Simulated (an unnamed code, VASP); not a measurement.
**Two plane-wave programs on Si4O7**

File INCAR:

```
PREC = Accurate ; ENCUT = 520
EDIFF = 1E-6 ; ISMEAR = 0
SIGMA = 0.05 ; LREAL = False
LASPH = True ; NELM = 120
ALGO = Normal ; ISIF = 2
LWAVE = False ; LCHARG = False
GGA = PS ; NBANDS = 40
GGA_COMPAT = False
```

File KPOINTS:

```
regular mesh
0
Gamma
  4 4 4
```

Contents of POSCAR:

```
Si4O7
1.0
    5.0280710683      0.0000000000      0.0000000000
    0.0000000000      5.0280710683      0.0000000000
    0.0000000000      0.0000000000      7.0088699743
Si O
4 7
Direct
    0.2980688188      0.2980688188      0.0000000000
    0.2019311812      0.7980688188      0.2500000000
    0.7019311812      0.7019311812      0.5000000000
    0.7980688188      0.2019311812      0.7500000000
    0.3980464015      0.7395636083      0.4283767439
    0.7604363917      0.8980464015      0.6783767439
    0.6019535985      0.2604363917      0.9283767439
    0.7395636083      0.3980464015      0.5716232561
    0.8980464015      0.7604363917      0.3216232561
    0.2336107540      0.1148329434      0.2088225137
    0.1019535985      0.2395636083      0.8216232561
```

Input for the unnamed code:

```yaml
crystal:
  lattice:
    - [5.0280710683, 0.0, 0.0]
    - [0.0, 5.0280710683, 0.0]
    - [0.0, 0.0, 7.0088699743]
  atoms:
    - { symbol: Si, position: [0.2980688188, 0.2980688188, 0.0] }
    - { symbol: Si, position: [0.2019311812, 0.7980688188, 0.25] }
    - { symbol: Si, position: [0.7019311812, 0.7019311812, 0.5] }
    - { symbol: Si, position: [0.7980688188, 0.2019311812, 0.75] }
    - { symbol: O, position: [0.3980464015, 0.7395636083, 0.4283767439] }
    - { symbol: O, position: [0.7604363917, 0.8980464015, 0.6783767439] }
    - { symbol: O, position: [0.6019535985, 0.2604363917, 0.9283767439] }
    - { symbol: O, position: [0.7395636083, 0.3980464015, 0.5716232561] }
    - { symbol: O, position: [0.8980464015, 0.7604363917, 0.3216232561] }
    - { symbol: O, position: [0.233610754, 0.1148329434, 0.2088225137] }
    - { symbol: O, position: [0.1019535985, 0.2395636083, 0.8216232561] }
basis:
  ecutwfc: 420
kpoints:
  mp_grid: { grid: [4, 4, 4] }
hamiltonian:
  xc: pbesol
  pseudopotentials: { kind: paw, paw: { folder: soft_1 } }
scf:
  occupations: { method: gaussian, width: 0.05 }
output:
  forces: true
  stress: true
  eigenvalues: true
  write_density: true
  write_potential: true
  elf: true
  volumetric_format: npy
```

Change from the starting cell: O vacancy; atom 10 moved 1.000 of the way to it and +0.225 Å across, host rigid.

Alike in both runs: task single point; functional PBEsol; k mesh 4 × 4 × 4; occupations gaussian, width 0.05 eV; no spin polarisation.

```csv
,VASP,unnamed code
version,VASP 6.6.1,unnamed code
potentials or method,"VASP PAW PBE potentials, release 64 (Si, O)","scalar-relativistic, plane waves, PAW"
plane-wave cutoff (eV),520,420
valence electrons in the cell,58,58
```

```tsv
	VASP	unnamed code	unnamed code less VASP
gap on the k mesh at the Fermi level (eV)	2.76	2.76	+0.003
least direct gap on the mesh (eV)	2.81	2.81	+0.003
pressure (GPa)	-1.9	-2.2	-0.37
traceless stress, the component that is largest in VASP (GPa)	3.52	3.42	-0.105
rms of the force components (eV/Å)	0.981	0.960	-0.0210
```

VASP's potentials were made for PBE, not for PBEsol, and the unnamed code warns of the same on its side. Atom by atom the forces differ by 0.028 eV/Å (rms over components).

Cost of the runs:

- unnamed code: 14 s of wall time on 4 threads of an Arm Neoverse V1, started by `dft run input.yaml --threads 4 --pin off --max-ram 8192MiB --backend cpu --events-out ev --progress --plain --runs-dir out`.

Each time is that of a single run on a host shared with other jobs, which can slow it. A run may also have computed things that aren't shown. The unnamed code was a development build.
